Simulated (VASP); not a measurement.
Write the native input for VASP 6.6.1 that does the following.

```yaml
Task: single point
Functional: PBEsol
Potentials_or_basis: VASP PAW PBE potentials, release 64 (Cm, Se)
Cutoff: 520 eV
k_mesh: 8 × 8 × 8
Occupations: gaussian, width 0.05 eV
Spin: collinear spin
Starting_moments: "[6.98, 0.0] μB"
Dipole_correction: no
Further_INCAR_settings: ALGO = Fast; EDIFF = 1e-07; NBANDS = 23
```

The structure of CmSe lies in POSCAR:

```
CmSe
1.0
    2.0342706555      1.1744867105      3.3409567568
   -2.0342706555      1.1744867105      3.3409567568
    0.0000000000     -2.3489734211      3.3409567568
Cm Se
1 1
Direct
    0.5000000000      0.5000000000      0.5000000000
    0.0000000000      0.0000000000      0.0000000000
```

These files were run (other wordings do the same):

INCAR

```
PREC = Accurate
ENCUT = 520
EDIFF = 1E-7
ISMEAR = 0
SIGMA = 0.05
LREAL = F
LASPH = T
NELM = 150
ALGO = Fast
ISIF = 2
LWAVE = F
LCHARG = F
ISPIN = 2
MAGMOM = 6.98 0
LORBIT = 11
LMAXMIX = 6
GGA = PS
NBANDS = 23
```

KPOINTS

```
Automatic mesh
0
Gamma
  8 8 8
```

Potentials or basis: VASP PAW PBE potentials, release 64 (Cm, Se).

The run is started by

```sh
$ cat potpaw_PBE.64/Cm/POTCAR potpaw_PBE.64/Se/POTCAR > POTCAR
$ mpirun -np 1 vasp_std > vasp.out
```

It gave:

```json
{
  "Pressure": "-0.8 GPa",
  "Net moment": "6.59 μB per cell",
  "Site moments": "Cm +6.46; Se -0.04 μB",
  "Valence electrons inside the program's atomic spheres": "Cm 16.28; Se 3.94"
}
```

Caveat: the magnetic or orbital state may not be the lowest; the PAW data sets were made with another functional, which shifts forces and pressure a little.

It took 2.9 min on 1 thread of Intel(R) Xeon(R) Platinum 8559C (Emerald Rapids), with other jobs on the host, peak memory 0.29 GiB.
